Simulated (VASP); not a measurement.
**In2O3 (a cell with a defect): single point with PBE**

In2O3 (a cell with a defect):

```
In O
1.0
    -5.05850    5.05850    5.05850
     5.05850   -5.05850    5.05850
     5.05850    5.05850   -5.05850
In O
16 24
Direct
  0.50000 0.50000 0.50000
  0.50000 0.00000 0.00000
  0.00000 0.50000 0.00000
  0.00000 0.00000 0.50000
  0.25000 0.71630 0.46630
  0.75000 0.78370 0.03370
  0.46630 0.25000 0.71630
  0.03370 0.75000 0.78370
  0.71630 0.46630 0.25000
  0.78370 0.03370 0.75000
  0.75000 0.28370 0.53370
  0.25000 0.21630 0.96630
  0.53370 0.75000 0.28370
  0.96630 0.25000 0.21630
  0.28370 0.53370 0.75000
  0.21630 0.96630 0.25000
  0.53540 0.77080 0.54700
  0.72380 0.98840 0.95300
  0.96460 0.51160 0.23540
  0.77620 0.72920 0.26460
  0.54700 0.53540 0.77080
  0.95300 0.72380 0.98840
  0.23540 0.96460 0.51160
  0.26460 0.77620 0.72920
  0.77080 0.54700 0.53540
  0.98840 0.95300 0.72380
  0.51160 0.23540 0.96460
  0.72920 0.26460 0.77620
  0.46460 0.22920 0.45300
  0.27620 0.01160 0.04700
  0.03540 0.48840 0.76460
  0.22380 0.27080 0.73540
  0.45300 0.46460 0.22920
  0.04700 0.27620 0.01160
  0.76460 0.03540 0.48840
  0.73540 0.22380 0.27080
  0.22920 0.45300 0.46460
  0.01160 0.04700 0.27620
  0.48840 0.76460 0.03540
  0.27080 0.73540 0.22380
```

```json
{
 "Program": "VASP 6.6.1",
 "Task": "single point",
 "Functional": "PBE",
 "Potentials or basis": "VASP PAW PBE potentials, release 64 (In_d, O)",
 "Cutoff": "520 eV",
 "k mesh": "4 × 4 × 4",
 "Occupations": "gaussian, width 0.03 eV",
 "Spin": "no spin polarisation"
}
```

```yaml
Largest_force: 0.325 eV/Å
```

Forces on the atoms (eV/Å):
```
In   0.000  0.000  0.000
In   0.000  0.000  0.000
In   0.000  0.000  0.000
In   0.000  0.000  0.000
In   0.034  0.000  0.000
In  -0.034  0.000  0.000
In   0.000  0.034  0.000
In   0.000 -0.034  0.000
In   0.000  0.000  0.034
In   0.000  0.000 -0.034
In  -0.034  0.000  0.000
In   0.034  0.000  0.000
In   0.000 -0.034  0.000
In   0.000  0.034  0.000
In   0.000  0.000 -0.034
In   0.000  0.000  0.034
O    0.117 -0.168  0.252
O   -0.117  0.168  0.252
O    0.117  0.168 -0.252
O   -0.117 -0.168 -0.252
O    0.252  0.117 -0.168
O    0.252 -0.117  0.168
O   -0.252  0.117  0.168
O   -0.252 -0.117 -0.168
O   -0.168  0.252  0.117
O    0.168  0.252 -0.117
O    0.168 -0.252  0.117
O   -0.168 -0.252 -0.117
O   -0.117  0.168 -0.252
O    0.117 -0.168 -0.252
O   -0.117 -0.168  0.252
O    0.117  0.168  0.252
O   -0.252 -0.117  0.168
O   -0.252  0.117 -0.168
O    0.252 -0.117 -0.168
O    0.252  0.117  0.168
O    0.168 -0.252 -0.117
O   -0.168 -0.252  0.117
O   -0.168  0.252 -0.117
O    0.168  0.252  0.117
```

Levels at points of the mesh, in eV from the Fermi level:
```tsv
k point	band 173	band 174	band 175	band 176	band 177	band 178	band 179	band 180
(0.00, 0.00, 0.00)	-2.66	-2.42	-2.42	-2.42	-1.25	3.03	3.06	3.06
(0.50, 0.00, 0.00)	-2.58	-2.58	-2.46	-2.46	0.83	0.83	2.54	2.54
(0.50, 0.50, 0.50)	-2.67	-2.66	-2.66	-2.58	1.71	1.71	1.71	1.80
```

It took 4.4 min on 1 × NVIDIA H100 80GB with 1 thread of Intel(R) Xeon(R) Platinum 8481C CPU @ 2.70GHz (Sapphire Rapids), on a shared host, peak memory 1.8 GiB.

Caveat: the cell carries a net charge on a neutralising background, which shifts energy and pressure; the cell is charged against a uniform background, so pressure and absolute levels hang on convention; spin-orbit coupling is left out, which moves the levels of the heavy elements.
